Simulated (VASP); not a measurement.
# AlNi (P4/mmm) in VASP: further runs

The runs below take AlNi through single point, with PBEsol.

Program: VASP 6.6.1. These are calculated values, not measurements. Logs are shortened: lines on timing, memory, paths and dates and some standing lists are left out, and cuts for length are marked.

## 1. The cell of the first run

It takes space group P4/mmm (No. 123, tetragonal). Conventional cell: a = 2.858 Å, b = 2.858 Å, c = 2.945 Å, α = 90.00°, β = 90.00°, γ = 90.00°. Al (site symmetry 4/mmm) has 8 Ni at 2.50 Å and 6 Al at 2.86 to 2.95 Å within 3.3 Å. Within 3.3 Å of Ni (site symmetry 4/mmm) lie 8 Al at 2.50 Å and 6 Ni at 2.86 to 2.95 Å.

## 2. Single point, PBEsol

INCAR reads:

```
ALGO     = Fast           # electronic algorithm
EDIFF    = 1E-6           # SCF threshold, eV
ENCUT    = 520            # plane-wave cutoff, eV
GGA      = PS             # functional
ISIF     = 2              # what is computed and relaxed
ISMEAR   = 0              # smearing method
LASPH    = T              # aspherical terms in the spheres
LCHARG   = T              # write CHGCAR
LELF     = T              # ELF
LREAL    = F              # projectors in reciprocal space
LVHAR    = T            
LWAVE    = F              # write WAVECAR
NBANDS   = 14             # bands
NELM     = 80             # most SCF steps
PREC     = Accurate       # precision mode
SIGMA    = 0.15           # smearing width, eV
```

KPOINTS reads:

```
k-points
0
Gamma
  16 16 16
```

POSCAR reads:

```
AlNi
1.0
    2.0211996424     -2.0211459319      0.0000000000
    2.0211996424      2.0211459319      0.0000000000
    0.0000000000      0.0000000000      2.9454000000
Al Ni
1 1
Direct
    0.0000000000      0.0000000000      0.0000000000
    0.5000000000      0.5000000000      0.5000000000
```

Potentials or basis: VASP PAW PBE potentials, release 64 (Al, Ni).

Launch:

```
$ cat potpaw_PBE.64/Al/POTCAR potpaw_PBE.64/Ni/POTCAR > POTCAR
$ mpirun -np 1 vasp_std > vasp.out
```

OUTCAR:

```text
EDIFF = 1E-6
   ENCUT = 520
   GGA = PS
   ISIF = 2
   ISMEAR = 0
   LASPH = T
   LREAL = F
   NELM = 80
   PREC = Accurate

 ion  position               nearest neighbor table
   1  0.000  0.000  0.000-   2 2.50   2 2.50   2 2.50   2 2.50   2 2.50   2 2.50   2 2.50   2 2.50

   2  0.500  0.500  0.500-   1 2.50   1 2.50   1 2.50   1 2.50   1 2.50   1 2.50   1 2.50   1 2.50

  LATTYP: Found a base centered orthorhombic cell.
 ALAT       =     4.0422918638
 B/A-ratio  =     1.0000265743
 C/A-ratio  =     0.7286460501

  Lattice vectors:

 A1 = (  -2.0211996424,  -2.0211459319,   0.0000000000)
 A2 = (   2.0211996424,  -2.0211459319,   0.0000000000)
 A3 = (   0.0000000000,   0.0000000000,   2.9454000000)

Analysis of symmetry for initial positions (statically):
=====================================================================
 Subroutine PRICEL returns:
 Original cell was already a primitive cell.

 Routine SETGRP: Setting up the symmetry group for a
 base centered orthorhombic supercell.

 Subroutine GETGRP returns: Found  8 space group operations
 (whereof  8 operations were pure point group operations)
 out of a pool of  8 trial point group operations.

The static configuration has the point symmetry D_2h.

Analysis of symmetry for dynamics (positions and initial velocities):
=====================================================================
 Subroutine PRICEL returns:
 Original cell was already a primitive cell.

 Routine SETGRP: Setting up the symmetry group for a
 base centered orthorhombic supercell.

 Subroutine GETGRP returns: Found  8 space group operations
 (whereof  8 operations were pure point group operations)
 out of a pool of  8 trial point group operations.

The dynamic configuration has the point symmetry D_2h.

 Subroutine INISYM returns: Found  8 space group operations
 (whereof  8 operations are pure point group operations),
 and found     1 'primitive' translations

----------------------------------------------------------------------------------------

                                     Primitive cell

  volume of cell :      24.0647

  direct lattice vectors                    reciprocal lattice vectors
     2.021199642 -2.021145932  0.000000000     0.247377839 -0.247384413  0.000000000
     2.021199642  2.021145932  0.000000000     0.247377839  0.247384413  0.000000000
     0.000000000  0.000000000  2.945400000     0.000000000  0.000000000  0.339512460

  length of vectors
     2.858369968  2.858369968  2.945400000     0.349849744  0.349849744  0.339512460

  position of ions in fractional coordinates (direct lattice)
     0.000000000  0.000000000  0.000000000
     0.500000000  0.500000000  0.500000000

  ion indices of the primitive-cell ions
   primitive index   ion index
                 1           1
                 2           2

----------------------------------------------------------------------------------------

 KPOINTS: k-points

Automatic generation of k-mesh.
 Grid dimensions read from file:
 generate k-points for:   16   16   16

 Generating k-lattice:

  Cartesian coordinates                     Fractional coordinates (reciprocal lattice)
     0.015461115 -0.015461526  0.000000000     0.062500000  0.000000000  0.000000000
     0.015461115  0.015461526  0.000000000     0.000000000  0.062500000  0.000000000
     0.000000000  0.000000000  0.021219529     0.000000000  0.000000000  0.062500000

  Length of vectors
     0.021865609  0.021865609  0.021219529

  Shift w.r.t. Gamma in fractional coordinates (k-lattice)
     0.000000000  0.000000000  0.000000000

 Subroutine IBZKPT returns following result:
 ===========================================

 Found    657 irreducible k-points:

 Following reciprocal coordinates:
            Coordinates               Weight
  0.000000  0.000000  0.000000      1.000000
  0.062500  0.000000  0.000000      4.000000
  0.125000  0.000000  0.000000      4.000000
  0.187500 -0.000000  0.000000      4.000000
  0.250000  0.000000  0.000000      4.000000
  0.312500  0.000000  0.000000      4.000000
[... 16 lines left out ...]
 -0.125000  0.062500  0.000000      4.000000
 -0.062500  0.062500  0.000000      2.000000
 [... further k-points ...]
   k-points           NKPTS =    657   k-points in BZ     NKDIM =    657   number of bands    NBANDS=     14
   number of dos      NEDOS =    301   number of ions     NIONS =      2
   total plane-waves  NPLWV =  13824
   dimension x,y,z NGX =    24 NGY =   24 NGZ =   24
   dimension x,y,z NGXF=    48 NGYF=   48 NGZF=   48
   ions per type =               1   1
   NGX,Y,Z   is equivalent  to a cutoff of  13.96, 13.96, 13.55 a.u.
   NGXF,Y,Z  is equivalent  to a cutoff of  27.92, 27.92, 27.09 a.u.
 SYSTEM =  unknown system
   PREC   = accura    normal or accurate (medium, high low for compatibility)
   ISTART =      0    job   : 0-new  1-cont  2-samecut
   ICHARG =      2    charge: 1-file 2-atom 10-const
   ISPIN  =      1    spin polarized calculation?
   LNONCOLLINEAR =      F non collinear calculations
   LSORBIT =      F    spin-orbit coupling
   LASPH  =      T    aspherical Exc in radial PAW
   ENCUT  =  520.0 eV  38.22 Ry    6.18 a.u.   5.31  5.31  5.48*2*pi/ulx,y,z
   NELM   =     80;   NELMIN=  2; NELMDL= -5     # of ELM steps
   EDIFF  = 0.1E-05   stopping-criterion for ELM
   LREAL  =      F    real-space projection
   EDIFFG = 0.1E-04   stopping-criterion for IOM
   NSW    =      0    number of steps for IOM
   IBRION =     -1    ionic relax: 0-MD 1-quasi-New 2-CG
   NFREE  =      0    steps in history (QN), initial steepest desc. (CG)
   ISIF   =      2    stress and relaxation
   ISYM   =      2    0-nonsym 1-usesym 2-fastsym
   POTIM  = 0.5000    time-step for ionic-motion
   TEBEG  =    0.0;   TEEND  =   0.0 temperature during run
   PSTRESS=    0.0 pullay stress
   NELECT =      13.0000    total number of electrons
   NUPDOWN=      -1.0000    fix difference up-down
   EMIN   =  10.00;   EMAX   =-10.00  energy-range for DOS
   EFERMI =   0.00;   METHOD = LEGACY
   ISMEAR =     0;   SIGMA  =   0.15  broadening in eV -4-tet -1-fermi 0-gaus
   EFERMI_NEDOS =   21; number of points for ismear=-14 and -15
   IALGO  =     68    algorithm
   IMIX   =      4    mixing-type and parameters
     AMIX     =   0.40;   BMIX     =  1.00
     AMIX_MAG =   1.60;   BMIX_MAG =  1.00
  volume/ion in A,a.u.               =      12.03        81.20
  Fermi-wavevector in a.u.,A,eV,Ry     =   1.333303  2.519578 24.187039  1.777697
  Thomas-Fermi vector in A             =   2.462172
   LORBIT       =      0    0 simple, 1 ext, 2 COOP (PROOUT), +10 PAW based schemes
   GGA     = PS    functional components
   LHFCALC =     F    Hartree Fock is set to
   AEXX    =    0.0000 exact exchange contribution
   IVDW    =     0    specifies the selected vdW correction
   LEPSILON=     F    determine dielectric tensor
   LRPA    =     F    only Hartree local field effects (RPA)
 non-spin polarized calculation
 RMM-DIIS sequential band-by-band and
 Gauss-broadening in eV      SIGMA  =   0.15
  energy-cutoff  :      520.00
  volume of cell :       24.06
 maximum number of plane-waves:       665
 NGX is ok and might be reduce to    24

 number of electron      13.0000002 magnetization

 Free energy of the ion-electron system (eV)
  ---------------------------------------------------
  ext. energy  EPLUGINS =         0.00000000
  ---------------------------------------------------
  free energy    TOTEN  =       -11.58019964 eV

  energy without entropy =      -11.57103415  energy(sigma->0) =      -11.57561689

 E-fermi :   9.8147     XC(G=0): -12.1353

 val. band max:        9.8124546379   @ k =   0.4375   0.2500   0.3125
 cond. band min:       9.8180159571   @ k =  -0.1250   0.0625   0.3125
 fundamental gap:      0.0055613191
 Fermi energy:         9.8147349071

 k-point     1 :       0.0000    0.0000    0.0000
  band No.  band energies     occupation
      1      -1.2715      2.00000
      2       6.5933      2.00000
      3       6.6219      2.00000
      4       8.2610      2.00000
      5       8.2611      2.00000
      6       8.3444      2.00000
      7      14.5876      0.00000
      8      15.6424      0.00000
      9      15.6426      0.00000
     10      17.7750      0.00000
     11      18.0605      0.00000
     12      23.4729      0.00000
     13      30.4255      0.00000
     14      30.4278      0.00000

 k-point     2 :       0.0625    0.0000    0.0000
  band No.  band energies     occupation
      1      -1.1984      2.00000
      2       6.6037      2.00000
      3       6.6272      2.00000
      4       8.2247      2.00000
      5       8.2647      2.00000
      6       8.3134      2.00000
      7      14.6879      0.00000
      8      14.7992      0.00000
      9      15.7372      0.00000
     10      17.8273      0.00000
     11      18.7495      0.00000
     12      23.7611      0.00000
     13      29.4942      0.00000
     14      30.3364      0.00000

 k-point     3 :       0.1250    0.0000    0.0000
  band No.  band energies     occupation
      1      -0.9799      2.00000
      2       6.5922      2.00000
      3       6.6700      2.00000
      4       8.1250      2.00000
      5       8.2276      2.00000
      6       8.2749      2.00000
      7      13.3705      0.00000
      8      14.9799      0.00000
      9      16.0147      0.00000
     10      17.8547      0.00000
     11      19.8165      0.00000
     12      24.6617      0.00000
     13      27.9400      0.00000
     14      28.7622      0.00000
[... 324 lines left out ...]
 k-point    23 :      -0.1250    0.0625    0.0000
  band No.  band energies     occupation
      1      -0.9074      2.00000
      2       6.6096      2.00000
      3       6.6730      2.00000
      4       8.1266      2.00000
      5       8.1912      2.00000
      6       8.2429      2.00000
      7      13.4223      0.00000
      8      15.0777      0.00000
      9      15.1882      0.00000
     10      18.2696      0.00000
     11      20.2637      0.00000
     12      24.8457      0.00000
     13      27.8167      0.00000
     14      27.9809      0.00000

 k-point    24 :      -0.0625    0.0625    0.0000
  band No.  band energies     occupation
      1      -1.1255      2.00000
      2       6.6199      2.00000
      3       6.6280      2.00000
      4       8.2182      2.00000
      5       8.2391      2.00000
      6       8.2809      2.00000
      7      14.7083      0.00000
      8      14.7875      0.00000
      9      15.0803      0.00000
     10      18.1124      0.00000
     11      19.2322      0.00000
     12      24.0202      0.00000
     13      29.3547      0.00000
     14      29.5782      0.00000

 [... further k-points ...]

------------------------ aborting loop because EDIFF is reached ----------------------------------------

  FORCE on cell =-STRESS in cart. coord.  units (eV):
  Direction    XX          YY          ZZ          XY          YZ          ZX
  --------------------------------------------------------------------------------------
  -------------------------------------------------------------------------------------
  Total       -0.5319294     -0.5310269     -0.8501485      0.0000000      0.0000000      0.0000000
  in kB      -35.4146855    -35.3546020    -56.6010164      0.0000000      0.0000000      0.0000000
  external PRESSURE =     -42.4567680 kB  Pullay stress =       0.0000000 kB

 VOLUME and BASIS-vectors are now :
 -----------------------------------------------------------------------------
  energy-cutoff  :      520.00
  volume of cell :       24.06
      direct lattice vectors                 reciprocal lattice vectors
     2.021199642 -2.021145932  0.000000000     0.247377839 -0.247384413  0.000000000
     2.021199642  2.021145932  0.000000000     0.247377839  0.247384413  0.000000000
     0.000000000  0.000000000  2.945400000     0.000000000  0.000000000  0.339512460

 POSITION                                       TOTAL-FORCE (eV/Angst)
 -----------------------------------------------------------------------------------
      0.00000      0.00000      0.00000         0.000000      0.000000      0.000000
      2.02120      0.00000      1.47270        -0.000000      0.000000      0.000000
 -----------------------------------------------------------------------------------
    total drift:                                0.000000     -0.000000     -0.000000

  FREE ENERGIE OF THE ION-ELECTRON SYSTEM (eV)
  ---------------------------------------------------
  free  energy   TOTEN  =       -11.5801996397 eV

  energy  without entropy=      -11.5710341498  energy(sigma->0) =      -11.57561689
```

Run time: 79 s. Hardware: 1 thread of Intel Xeon 6975P-C (Granite Rapids), shared host; peak memory 0.33 GiB.

What came out:

```yaml
Free_energy: -11.5802 eV
Pressure: -4.2 GPa
Band_gap_on_the_k_mesh: zero (an odd number of electrons rules out a gap without spin polarisation)
```

Caveat: the cell stands under tension; the PAW data sets were made with another functional, which shifts forces and pressure a little. Spin polarisation is off, so any magnetic state and its effect on volume and gap are missing.

## 3. Single point, PBEsol

This run uses another cell than the first one, of 12.11 Å³/atom.

INCAR reads:

```
SYSTEM = AlNi
PREC = Accurate
ENCUT = 520
EDIFF = 1E-6
ISMEAR = 0
SIGMA = 0.15
LREAL = .FALSE.
LASPH = .TRUE.
NELM = 100
ALGO = Fast
ISIF = 2
LWAVE = .FALSE.
LCHARG = .FALSE.
GGA = PS
NBANDS = 14
```

KPOINTS reads:

```
Automatic mesh
0
G
  16 16 16
  0 0 0
```

POSCAR reads:

```
AlNi
1.0
    2.0548796087     -2.0548250032      0.0000000000
    2.0548796087      2.0548250032      0.0000000000
    0.0000000000      0.0000000000      2.8688666979
Al Ni
1 1
Direct
    0.0000000000      0.0000000000      0.0000000000
    0.5000000000      0.5000000000      0.5000000000
```

Potentials or basis: VASP PAW PBE potentials, release 64 (Al, Ni).

Launch:

```
$ cat potpaw_PBE.64/Al/POTCAR potpaw_PBE.64/Ni/POTCAR > POTCAR
$ mpirun -np 1 vasp_std > vasp.out
```

Wall time 77 s (1 thread of Intel Xeon 6975P-C (Granite Rapids), shared host); peak memory 0.33 GiB.

It converged, with:

- Free energy: -11.5781 eV
- Pressure: -5.4 GPa
- Band gap on the k mesh: zero (an odd number of electrons rules out a gap without spin polarisation)

Stress tensor (GPa, compression positive):
```
-5.78  0.00  0.00
 0.00 -5.78  0.00
 0.00  0.00 -4.67
```

Levels at points of the mesh, in eV from the Fermi level:
```tsv
k point	band 4	band 5	band 6	band 7	band 8	band 9	band 10	band 11
(0.00, 0.00, 0.00)	-1.54	-1.50	-1.50	5.29	5.29	5.74	8.05	8.14
(0.50, 0.00, 0.00)	-2.24	-2.16	-1.42	-0.67	8.27	9.76	10.19	10.60
(0.50, 0.50, 0.00)	-2.90	-2.00	-2.00	-1.02	1.36	2.36	12.35	15.21
(0.00, 0.00, 0.50)	-2.23	-2.23	-1.45	-0.58	8.28	9.81	9.81	10.73
(0.50, 0.00, 0.50)	-2.78	-2.06	-2.05	-0.99	1.48	2.47	12.04	14.87
(0.50, 0.50, 0.50)	-0.99	-0.95	1.98	1.98	2.01	3.61	4.32	4.46
```

Caveat: the cell stands under tension; the PAW data sets were made with another functional, which shifts forces and pressure a little.

## 4. Single point, PBEsol

This run uses another cell than the first one, of 12.18 Å³/atom.

INCAR reads:

```
ALGO = Fast
EDIFF = 1E-6
ENCUT = 520
GGA = PS
ISIF = 2
ISMEAR = 0
LASPH = True
LCHARG = False
LREAL = False
LWAVE = False
NBANDS = 14
NELM = 100
PREC = Accurate
SIGMA = 0.15
```

KPOINTS reads:

```
k-points
0
Gamma
  16 16 16
```

POSCAR reads:

```
AlNi
1.0
    2.0885383387     -2.0884828388      0.0000000000
    2.0885383387      2.0884828388      0.0000000000
    0.0000000000      0.0000000000      2.7924000000
Al Ni
1 1
Direct
    0.0000000000      0.0000000000      0.0000000000
    0.5000000000      0.5000000000      0.5000000000
```

Launch:

```
$ cat potpaw_PBE.64/Al/POTCAR potpaw_PBE.64/Ni/POTCAR > POTCAR
$ mpirun -np 1 vasp_std > vasp.out
```

Run time: 86 s. Hardware: 1 thread of Intel Xeon 6975P-C (Granite Rapids), shared host; peak memory 0.33 GiB.

Results (log left out):

| Item | Value |
| --- | --- |
| Free energy | -11.5606 eV |
| Pressure | -5.7 GPa |
| Band gap on the k mesh | zero (an odd number of electrons rules out a gap without spin polarisation) |

Stress tensor (GPa, compression positive):
```
-7.28  0.00  0.00
 0.00 -7.27  0.00
 0.00  0.00 -2.45
```

Levels at points of the mesh, in eV from the Fermi level:
| k point | band 5 | band 6 | band 7 | band 8 | band 9 | band 10 |
| --- | --- | --- | --- | --- | --- | --- |
| (0.00, 0.00, 0.00) | -1.45 | -1.45 | 4.76 | 4.76 | 6.79 | 7.84 |
| (0.50, 0.00, 0.00) | -2.00 | -1.38 | -0.78 | 8.17 | 9.20 | 9.99 |
| (0.50, 0.50, 0.00) | -1.87 | -1.87 | -1.08 | 1.07 | 2.08 | 13.04 |
| (0.00, 0.00, 0.50) | -2.30 | -1.50 | -0.38 | 8.30 | 9.44 | 9.44 |
| (0.50, 0.00, 0.50) | -2.14 | -2.08 | -0.98 | 1.63 | 2.56 | 11.66 |
| (0.50, 0.50, 0.50) | -0.91 | 1.97 | 1.97 | 2.07 | 3.58 | 3.99 |

Caveat: the cell stands under tension; the PAW data sets were made with another functional, which shifts forces and pressure a little. Spin polarisation is off, so any magnetic state and its effect on volume and gap are missing.

## 5. Single point, PBEsol

This run uses another cell than the first one, of 12.34 Å³/atom.

INCAR reads:

```
SYSTEM = AlNi
PREC = Accurate
ENCUT = 520
EDIFF = 1E-7
ISMEAR = 0
SIGMA = 0.15
LREAL = .False.
LASPH = .True.
NELM = 60
ALGO = Fast
ISIF = 2
LWAVE = .False.
LCHARG = .True.
GGA = PS
LELF = .True.
LVHAR = .True.
NBANDS = 14
```

KPOINTS reads:

```
regular mesh
0
Gamma
  16 16 16
  0 0 0
```

POSCAR reads:

```
AlNi
1.0
    2.0211996424     -2.0211459319      0.0000000000
    2.0211996424      2.0211459319      0.0000000000
    0.0000000000      0.0000000000      3.0219000000
Al Ni
1 1
Direct
    0.0000000000      0.0000000000      0.0000000000
    0.5000000000      0.5000000000      0.5000000000
```

Launch:

```
$ cat potpaw_PBE.64/Al/POTCAR potpaw_PBE.64/Ni/POTCAR > POTCAR
$ mpirun -np 1 vasp_std > vasp.out
```

It took 96 s on 1 thread of Intel Xeon 6975P-C (Granite Rapids), shared host; peak memory 0.33 GiB.

It converged, with:

```
Free energy            : -11.5500 eV
Pressure               : -7.7 GPa
Band gap on the k mesh : zero (an odd number of electrons rules out a gap without spin polarisation)
```

Stress tensor (GPa, compression positive):
```
-6.61  0.00  0.00
 0.00 -6.61  0.00
 0.00  0.00 -9.94
```

Levels at points of the mesh, in eV from the Fermi level:
| k point | band 4 | band 5 | band 6 | band 7 | band 8 | band 9 | band 10 | band 11 |
| --- | --- | --- | --- | --- | --- | --- | --- | --- |
| (0.00, 0.00, 0.00) | -1.52 | -1.52 | -1.37 | 4.12 | 6.02 | 6.02 | 7.67 | 8.26 |
| (0.50, 0.00, 0.00) | -2.35 | -2.05 | -1.42 | -0.50 | 8.17 | 8.74 | 9.77 | 10.53 |
| (0.50, 0.50, 0.00) | -2.54 | -2.13 | -2.13 | -0.89 | 1.74 | 2.66 | 11.12 | 14.12 |
| (0.00, 0.00, 0.50) | -2.06 | -2.06 | -1.31 | -0.89 | 8.28 | 10.32 | 10.32 | 10.77 |
| (0.50, 0.00, 0.50) | -2.76 | -1.93 | -1.89 | -1.03 | 1.27 | 2.19 | 12.41 | 15.01 |
| (0.50, 0.50, 0.50) | -1.02 | -0.87 | 1.95 | 2.06 | 2.06 | 3.47 | 4.14 | 4.14 |

Caveat: the cell stands under tension; the PAW data sets were made with another functional, which shifts forces and pressure a little. Spin polarisation is off, so any magnetic state and its effect on volume and gap are missing.

## 6. Summary

```tsv
cell	further INCAR settings	gap on the mesh (eV)	pressure (GPa)
a = 2.858, b = 2.858, c = 2.945 Å, 2 atoms	ALGO = Fast; EDIFF = 1e-06; NBANDS = 14	none	-4.2
a = 2.906, b = 2.906, c = 2.869 Å, 2 atoms	ALGO = Fast; EDIFF = 1e-06; NBANDS = 14	none	-5.4
a = 2.954, b = 2.954, c = 2.792 Å, 2 atoms	ALGO = Fast; EDIFF = 1e-06; NBANDS = 14	none	-5.7
a = 2.858, b = 2.858, c = 3.022 Å, 2 atoms	ALGO = Fast; EDIFF = 1e-07; NBANDS = 14	none	-7.7
```

Alike in all rows: task single point; level PBEsol; potentials or basis VASP PAW PBE potentials, release 64 (Al, Ni); no spin polarisation; k mesh 16 × 16 × 16; cutoff (eV) 520; smearing gaussian 0.15 eV.

Caveats: the cell stands under tension; the PAW data sets were made with another functional, which shifts forces and pressure a little.

Absolute energies hang on the potentials; compare differences alone.
